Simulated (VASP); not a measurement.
# ZrSi14C16 (a cell with a defect) in VASP: single point with PBE

Aim: the single point of ZrSi14C16 (a cell with a defect) with PBE.

Program: VASP 6.6.1. These are calculated values, not measurements. Logs are shortened: lines on timing, memory, paths and dates and some standing lists are left out, and cuts for length are marked.

### Step 1. The cell of the first run

The cell holds a defect, 31 atoms: a = 7.586 Å, b = 7.586 Å, c = 7.586 Å, α = 109.47°, β = 109.47°, γ = 109.47°.

### Step 2. Single point, PBE

File INCAR:

```
SYSTEM = ZrSi14C16
  ALGO = Normal
  EDIFF = 1E-6
  ENCUT = 520
  GGA = PE
  GGA_COMPAT = .FALSE.
  ISIF = 2
  ISMEAR = -1
  LASPH = .TRUE.
  LCHARG = .FALSE.
  LREAL = Auto
  LWAVE = .FALSE.
  NBANDS = 87
  NELECT = 134.0
  NELM = 120
  PREC = Accurate
  SIGMA = 0.01
```

File KPOINTS:

```
Automatic mesh
0
Gamma
  1 1 1
  0.25 0.25 0.25
```

File POSCAR:

```
ZrSi14C16
1.0
   -4.3797050000      4.3797050000     -4.3797050000
    4.3797050000      4.3797050000      4.3797050000
    4.3797050000     -4.3797050000     -4.3797050000
Zr Si C
1 14 16
Direct
    0.1469699443      0.1471782917      0.9679746695
   -0.0014794375      0.2501972165      0.5024389771
    0.0082300064      0.4948297888      0.2495098414
   -0.0143880695      0.7262992599     -0.0020697741
    0.2499699181     -0.0012599022      0.5023846355
    0.2559089025      0.5264821489     -0.0002762743
    0.2423616431      0.7508885872      0.7421047765
    0.4946015770      0.0084737442      0.2495075582
    0.5262677509      0.2561393975     -0.0002882614
    0.4943308967      0.4945682415      0.7392574386
    0.4930304667      0.7412734419      0.4888603228
    0.7261316687     -0.0141391943     -0.0020355252
    0.7506763583      0.2425912248      0.7421223576
    0.7410336998      0.4932502303      0.4888421709
    0.7546380407      0.7548752713      0.2584226563
   -0.0600774481     -0.0598645343      0.0020867844
    0.0083570697      0.2766155483      0.7590353688
   -0.0032285279      0.4972630577      0.4954186412
   -0.0010329463      0.7419214308      0.2562875810
    0.2763223779      0.0085730660      0.7589787440
    0.2427076710      0.2429393076      0.5201426808
    0.2469807898      0.5072274274      0.2315611440
    0.2459864306      0.7638324956     -0.0037214835
    0.4970572219     -0.0029823926      0.4954354232
    0.5069177034      0.2472199612      0.2315328315
    0.5038615615      0.5040897732     -0.0020860994
    0.4841337487      0.7390468079      0.7377291393
    0.7416945890     -0.0007785913      0.2563011664
    0.7635925251      0.2461905539     -0.0037194286
    0.7387814933      0.4843368446      0.7376963745
    0.7309811962      0.7312086088      0.4847073033
```

Potentials or basis: VASP PAW PBE potentials, release 64 (Zr_sv, Si, C).

On the command line:

```
cat potpaw_PBE.64/Zr_sv/POTCAR potpaw_PBE.64/Si/POTCAR potpaw_PBE.64/C/POTCAR > POTCAR
mpirun -np 1 vasp_std > vasp.out
```

OUTCAR:

```text
SYSTEM = ZrSi14C16
   EDIFF = 1E-6
   ENCUT = 520
   GGA = PE
   ISIF = 2
   ISMEAR = -1
   LASPH = .TRUE.
   LREAL = Auto
   NELECT = 134.0
   NELM = 120
   PREC = Accurate

 ion  position               nearest neighbor table
   1  0.147  0.147  0.968-  16 1.97  20 2.28  17 2.28  25 2.45  22 2.45   9 2.62   6 2.62  12 3.13
                             4 3.13   7 3.37  13 3.37   8 3.50   3 3.50
   2  0.999  0.250  0.502-  21 1.83  17 1.86  18 1.90  28 1.91  13 3.02  15 3.07  10 3.07   3 3.08
                             6 3.09  14 3.10   7 3.10   5 3.11   8 3.12  12 3.13
   3  0.008  0.495  0.250-  22 1.83  19 1.88  29 1.89  18 1.89   9 2.99   4 3.00  11 3.00   7 3.05
                             2 3.08   6 3.09   5 3.12  14 3.14  13 3.14   1 3.50
   4  0.986  0.726  0.998-  16 1.76  19 1.89  30 1.90  23 1.90   6 2.93   3 3.00  13 3.00  10 3.05
                            15 3.05   5 3.13   1 3.13
   5  0.250  0.999  0.502-  21 1.83  20 1.86  24 1.90  19 1.91   7 3.02  15 3.07  10 3.07   8 3.08
                             9 3.09  11 3.10  13 3.10   2 3.11   3 3.12   4 3.13
   6  0.256  0.526  1.000-  22 1.83  23 1.84  17 1.87  26 1.95   1 2.62   4 2.93   8 2.99   7 2.99
                            11 3.04   2 3.09   3 3.09  15 3.10  10 3.10  13 3.14
   7  0.242  0.751  0.742-  20 1.84  27 1.88  18 1.89  23 1.89   6 2.99  12 3.00   5 3.02   3 3.05
                             2 3.10  14 3.11  11 3.12   9 3.14   8 3.14  10 3.15   1 3.37
   8  0.495  0.008  0.250-  25 1.84  28 1.88  23 1.89  24 1.89   6 2.99  12 3.00  14 3.00  13 3.05
                             5 3.08   9 3.09   2 3.12  11 3.14   7 3.14   1 3.50
   9  0.526  0.256  1.000-  25 1.83  29 1.84  20 1.87  26 1.95   1 2.62  12 2.93   3 2.99  13 2.99
                            14 3.04   5 3.09   8 3.09  15 3.10  10 3.10   7 3.14
  10  0.494  0.495  0.739-  21 1.84  30 1.89  27 1.89  26 1.92   4 3.05  12 3.05   2 3.07   5 3.07
                            11 3.08  14 3.08   9 3.10   6 3.10   7 3.15  13 3.15
  11  0.493  0.741  0.489-  31 1.84  22 1.87  24 1.91  27 1.92   3 3.00   6 3.04  15 3.05  14 3.07
                            10 3.08   5 3.10  13 3.11   7 3.12   8 3.14
  12  0.726  0.986  0.998-  16 1.76  28 1.89  27 1.90  29 1.90   9 2.93   8 3.00   7 3.00  10 3.05
                            15 3.05   2 3.13   1 3.13
  13  0.751  0.243  0.742-  17 1.84  30 1.88  24 1.89  29 1.89   9 2.99   4 3.00   2 3.02   8 3.05
                             5 3.10  11 3.11  14 3.12   6 3.14   3 3.14  10 3.15   1 3.37
  14  0.741  0.493  0.489-  31 1.84  25 1.87  18 1.91  30 1.92   8 3.00   9 3.04  15 3.05  11 3.07
                            10 3.08   2 3.10   7 3.11  13 3.12   3 3.14
  15  0.755  0.755  0.258-  31 1.84  19 1.89  28 1.89  26 1.93  12 3.05   4 3.05  14 3.05  11 3.05
                             2 3.07   5 3.07   6 3.10   9 3.10
  16  0.940  0.940  0.002-  12 1.76   4 1.76   1 1.97
  17  0.008  0.277  0.759-  13 1.84   2 1.86   6 1.87   1 2.28
  18  0.997  0.497  0.495-   7 1.89   3 1.89   2 1.90  14 1.91
  19  0.999  0.742  0.256-   3 1.88   4 1.89  15 1.89   5 1.91
  20  0.276  0.009  0.759-   7 1.84   5 1.86   9 1.87   1 2.28
  21  0.243  0.243  0.520-   5 1.83   2 1.83  10 1.84
  22  0.247  0.507  0.232-   6 1.83   3 1.83  11 1.87   1 2.45
  23  0.246  0.764  0.996-   6 1.84   7 1.89   8 1.89   4 1.90
  24  0.497  0.997  0.495-  13 1.89   8 1.89   5 1.90  11 1.91
  25  0.507  0.247  0.232-   9 1.83   8 1.84  14 1.87   1 2.45
  26  0.504  0.504  0.998-  10 1.92  15 1.93   9 1.95   6 1.95
  27  0.484  0.739  0.738-   7 1.88  10 1.89  12 1.90  11 1.92
  28  0.742  0.999  0.256-   8 1.88  12 1.89  15 1.89   2 1.91
  29  0.764  0.246  0.996-   9 1.84  13 1.89   3 1.89  12 1.90
  30  0.739  0.484  0.738-  13 1.88  10 1.89   4 1.90  14 1.92
  31  0.731  0.731  0.485-  14 1.84  11 1.84  15 1.84

  LATTYP: Found a body centered cubic cell.
 ALAT       =     8.7594100000

  Lattice vectors:

 A1 = (  -4.3797050000,   4.3797050000,  -4.3797050000)
 A2 = (   4.3797050000,   4.3797050000,   4.3797050000)
 A3 = (   4.3797050000,  -4.3797050000,  -4.3797050000)

Analysis of symmetry for initial positions (statically):
=====================================================================
 Subroutine PRICEL returns:
 Original cell was already a primitive cell.

 Routine SETGRP: Setting up the symmetry group for a
 body centered cubic supercell.

 Subroutine GETGRP returns: Found  1 space group operations
 (whereof  1 operations were pure point group operations)
 out of a pool of 48 trial point group operations.

The static configuration has the point symmetry C_1 .

Analysis of symmetry for dynamics (positions and initial velocities):
=====================================================================
 Subroutine PRICEL returns:
 Original cell was already a primitive cell.

 Routine SETGRP: Setting up the symmetry group for a
 body centered cubic supercell.

[... 92 lines left out ...]

 KPOINTS: Automatic mesh

Automatic generation of k-mesh.
 Grid dimensions read from file:
 generate k-points for:    1    1    1

 Generating k-lattice:

  Cartesian coordinates                     Fractional coordinates (reciprocal lattice)
     0.000000000  0.114162940 -0.114162940     1.000000000  0.000000000  0.000000000
     0.114162940  0.114162940  0.000000000     0.000000000  1.000000000  0.000000000
     0.114162940  0.000000000 -0.114162940     0.000000000  0.000000000  1.000000000

  Length of vectors
     0.161450778  0.161450778  0.161450778

  Shift w.r.t. Gamma in fractional coordinates (k-lattice)
     0.250000000  0.250000000  0.250000000

 Subroutine IBZKPT returns following result:
 ===========================================

 Found      1 irreducible k-points:

 Following reciprocal coordinates:
            Coordinates               Weight
  0.250000  0.250000  0.250000      2.000000
   k-points           NKPTS =      1   k-points in BZ     NKDIM =      1   number of bands    NBANDS=     87
   number of dos      NEDOS =    301   number of ions     NIONS =     31
   total plane-waves  NPLWV = 175616
   dimension x,y,z NGX =    56 NGY =   56 NGZ =   56
   dimension x,y,z NGXF=   112 NGYF=  112 NGZF=  112
   ions per type =               1  14  16
   NGX,Y,Z   is equivalent  to a cutoff of  12.27, 12.27, 12.27 a.u.
   NGXF,Y,Z  is equivalent  to a cutoff of  24.55, 24.55, 24.55 a.u.
 SYSTEM =  ZrSi14C16
   PREC   = accura    normal or accurate (medium, high low for compatibility)
   ISTART =      0    job   : 0-new  1-cont  2-samecut
   ICHARG =      2    charge: 1-file 2-atom 10-const
   ISPIN  =      1    spin polarized calculation?
   LNONCOLLINEAR =      F non collinear calculations
   LSORBIT =      F    spin-orbit coupling
   LASPH  =      T    aspherical Exc in radial PAW
   ENCUT  =  520.0 eV  38.22 Ry    6.18 a.u.  14.10 14.10 14.10*2*pi/ulx,y,z
   NELM   =    120;   NELMIN=  2; NELMDL= -5     # of ELM steps
   EDIFF  = 0.1E-05   stopping-criterion for ELM
   LREAL  =      T    real-space projection
   EDIFFG = 0.1E-04   stopping-criterion for IOM
   NSW    =      0    number of steps for IOM
   IBRION =     -1    ionic relax: 0-MD 1-quasi-New 2-CG
   NFREE  =      0    steps in history (QN), initial steepest desc. (CG)
   ISIF   =      2    stress and relaxation
   ISYM   =      2    0-nonsym 1-usesym 2-fastsym
   POTIM  = 0.5000    time-step for ionic-motion
   TEBEG  =    0.0;   TEEND  =   0.0 temperature during run
   PSTRESS=    0.0 pullay stress
   NELECT =     134.0000    total number of electrons
   NUPDOWN=      -1.0000    fix difference up-down
   EMIN   =  10.00;   EMAX   =-10.00  energy-range for DOS
   EFERMI =   0.00;   METHOD = LEGACY
   ISMEAR =    -1;   SIGMA  =   0.01  broadening in eV -4-tet -1-fermi 0-gaus
   EFERMI_NEDOS =   21; number of points for ismear=-14 and -15
   IALGO  =     38    algorithm
   IMIX   =      4    mixing-type and parameters
     AMIX     =   0.40;   BMIX     =  1.00
     AMIX_MAG =   1.60;   BMIX_MAG =  1.00
  volume/ion in A,a.u.               =      10.84        73.15
  Fermi-wavevector in a.u.,A,eV,Ry     =   1.204976  2.277074 19.755198  1.451966
  Thomas-Fermi vector in A             =   2.340685
   LORBIT       =      0    0 simple, 1 ext, 2 COOP (PROOUT), +10 PAW based schemes
   GGA     = PE    functional components
   LHFCALC =     F    Hartree Fock is set to
   AEXX    =    0.0000 exact exchange contribution
   IVDW    =     0    specifies the selected vdW correction
   LEPSILON=     F    determine dielectric tensor
   LRPA    =     F    only Hartree local field effects (RPA)
 non-spin polarized calculation
  energy-cutoff  :      520.00
  volume of cell :      336.04
 maximum number of plane-waves:      9024
 NGX is ok and might be reduce to    56
   NGX = 29   NGY = 29   NGZ = 29

 number of electron     133.9999997 magnetization

 Free energy of the ion-electron system (eV)
  ---------------------------------------------------
  ext. energy  EPLUGINS =         0.00000000
  ---------------------------------------------------
  free energy    TOTEN  =      -211.74779200 eV

  energy without entropy =     -211.74779200  energy(sigma->0) =     -211.74779200

 E-fermi :   8.3899     XC(G=0): -11.2556

 val. band max:        8.0838389985   @ k =   0.2500   0.2500   0.2500
 cond. band min:       8.6478055658   @ k =   0.2500   0.2500   0.2500
 fundamental gap:      0.5639665673
 Fermi energy:         8.3899029447

 k-point     1 :       0.2500    0.2500    0.2500
  band No.  band energies     occupation
      1     -39.9712      2.00000
      2     -18.3364      2.00000
      3     -18.2842      2.00000
      4     -17.9780      2.00000
      5      -6.7565      2.00000
      6      -6.7510      2.00000
[... 71 lines left out ...]
     78      12.2794      0.00000
     79      12.2887      0.00000
 [bands above 79 left out]

------------------------ aborting loop because EDIFF is reached ----------------------------------------

  FORCE on cell =-STRESS in cart. coord.  units (eV):
  Direction    XX          YY          ZZ          XY          YZ          ZX
  --------------------------------------------------------------------------------------
  -------------------------------------------------------------------------------------
  Total       29.3424208     48.0222609     29.3384524     -1.7944397      1.7850448     11.9393172
  in kB      139.8981449    228.9594728    139.8792242     -8.5554898      8.5106972     56.9240125
  external PRESSURE =     169.5789473 kB  Pullay stress =       0.0000000 kB

 VOLUME and BASIS-vectors are now :
 -----------------------------------------------------------------------------
  energy-cutoff  :      520.00
  volume of cell :      336.04
      direct lattice vectors                 reciprocal lattice vectors
    -4.379705000  4.379705000 -4.379705000     0.000000000  0.114162940 -0.114162940
     4.379705000  4.379705000  4.379705000     0.114162940  0.114162940  0.000000000
     4.379705000 -4.379705000 -4.379705000     0.114162940  0.000000000 -0.114162940

 POSITION                                       TOTAL-FORCE (eV/Angst)
 -----------------------------------------------------------------------------------
      4.24036     -2.95116     -4.23853         0.393436      0.088450     -0.392872
     -1.07690      3.26848     -5.47797        -0.005879     -0.002639     -0.029010
      3.22394      1.11047      1.03838         0.019136     -0.003194      0.020942
      3.23493      3.12703     -5.50635        -0.022738      0.001738      0.025691
      5.47969      3.26869      1.07910         0.032983     -0.002273      0.006033
      5.56353     -0.95185     -3.19346        -0.013874      0.015081      0.029423
[... 23 lines left out ...]
      2.11650      2.12601     -4.34529        -0.029605     -0.007975      0.002456
      2.12387      4.28109     -2.12188        -0.084010     -0.064017      0.083720
 -----------------------------------------------------------------------------------
    total drift:                                0.015409      0.019125     -0.003302

  FREE ENERGIE OF THE ION-ELECTRON SYSTEM (eV)
  ---------------------------------------------------
  free  energy   TOTEN  =      -211.7477919979 eV

  energy  without entropy=     -211.7477919979  energy(sigma->0) =     -211.74779200
```

Run time: 1.9 min. Hardware: 1 thread of Intel Xeon 8481C, shared host; peak memory 0.41 GiB.

What came out:

```yaml
Free_energy: -211.7478 eV
Largest_force: 0.563 eV/Å
```

Forces on the atoms (eV/Å):
```
Zr   0.393  0.088 -0.393
Si  -0.006 -0.003 -0.029
Si   0.019 -0.003  0.021
Si  -0.023  0.002  0.026
Si   0.033 -0.002  0.006
Si  -0.014  0.015  0.029
Si   0.030  0.009  0.034
Si  -0.020 -0.003 -0.017
Si  -0.028  0.010  0.018
Si  -0.020  0.007  0.020
Si   0.009 -0.008  0.025
Si  -0.024 -0.003  0.026
Si  -0.032  0.008 -0.026
Si  -0.025 -0.010 -0.009
Si  -0.022  0.011  0.021
C   -0.076 -0.082  0.073
C   -0.043 -0.017 -0.048
C    0.006 -0.006 -0.009
C    0.000  0.009  0.011
C    0.046 -0.013  0.034
C   -0.046  0.054  0.046
C    0.001 -0.003  0.027
C    0.001  0.004 -0.001
C    0.010 -0.005 -0.005
C   -0.029 -0.001 -0.008
C   -0.014  0.002  0.014
C   -0.003 -0.007  0.028
C   -0.012  0.010  0.000
C    0.001  0.008 -0.001
C   -0.030 -0.008  0.002
C   -0.084 -0.064  0.084
```

Caveat: the k points lie up to 1.01 Å⁻¹ apart, too coarse for converged energies, forces and pressures; the cell carries a net charge on a neutralising background, which shifts energy and pressure; the cell is charged against a uniform background, so pressure and absolute levels hang on convention.
